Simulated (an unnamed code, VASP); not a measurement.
## One calculation of GaP, two programs

The input INCAR:

```
SYSTEM = GaP
ALGO = Normal ; EDIFF = 1E-6
ENCUT = 500 ; GGA = PE
GGA_COMPAT = .False. ; ISIF = 2
ISMEAR = 0 ; LASPH = .True.
LCHARG = .True. ; LELF = .True.
LREAL = .False. ; LVHAR = .True.
LWAVE = .False. ; NBANDS = 16
NELM = 120 ; PREC = Accurate
SIGMA = 0.01
```

Contents of KPOINTS:

```
k-points
0
Gamma
  8 8 8
  0 0 0
```

Contents of POSCAR:

```
GaP
1.0
    0.0000000000      2.7280790304      2.7280790304
    2.7280790304      0.0000000000      2.7280790304
    2.7280790304      2.7280790304      0.0000000000
Ga P
1 1
Direct
    0.0000000000      0.0000000000      0.0000000000
    0.7500000000      0.7500000000      0.7500000000
```

Input for the unnamed code:

```yaml
crystal:
  lattice:
    - [0.0, 2.7280790304, 2.7280790304]
    - [2.7280790304, 0.0, 2.7280790304]
    - [2.7280790304, 2.7280790304, 0.0]
  atoms:
    - { symbol: Ga, position: [0.0, 0.0, 0.0] }
    - { symbol: P, position: [0.75, 0.75, 0.75] }
basis:
  ecutrho_ratio: 8
kpoints:
  mp_grid: { grid: [8, 8, 8] }
hamiltonian:
  xc: pbe
scf:
  occupations: { method: fixed }
output:
  forces: true
  eigenvalues: true
  stress: true
```

Alike in both runs: task single point; functional PBE; k mesh 8 × 8 × 8; no spin polarisation.

|  | VASP | unnamed code |
| --- | --- | --- |
| version | VASP 6.6.1 | unnamed code |
| potentials or method | VASP PAW PBE potentials, release 64 (Ga_d, P) | scalar-relativistic, plane waves, PAW |
| plane-wave cutoff (eV) | 500 | 420 |
| occupations | gaussian, width 0.01 eV | fixed |
| valence electrons in the cell | 18 | 18 |

```csv
,VASP,unnamed code,unnamed code less VASP
gap on the k mesh at the Fermi level (eV),1.65,1.65,+0.001
pressure (GPa),2.1,2.2,+0.09
```

Time and hardware:

- unnamed code: 3.7 s of wall time on 1 thread of an AMD EPYC (Zen 3), started by `dft run input.yaml --threads 1 --pin off --max-ram 3072MiB --backend cpu --events-out ev --progress --plain --runs-dir out`.

Each run was timed once on a shared host, so it is rough. A time includes anything else that the run computed. The unnamed code was a development build.
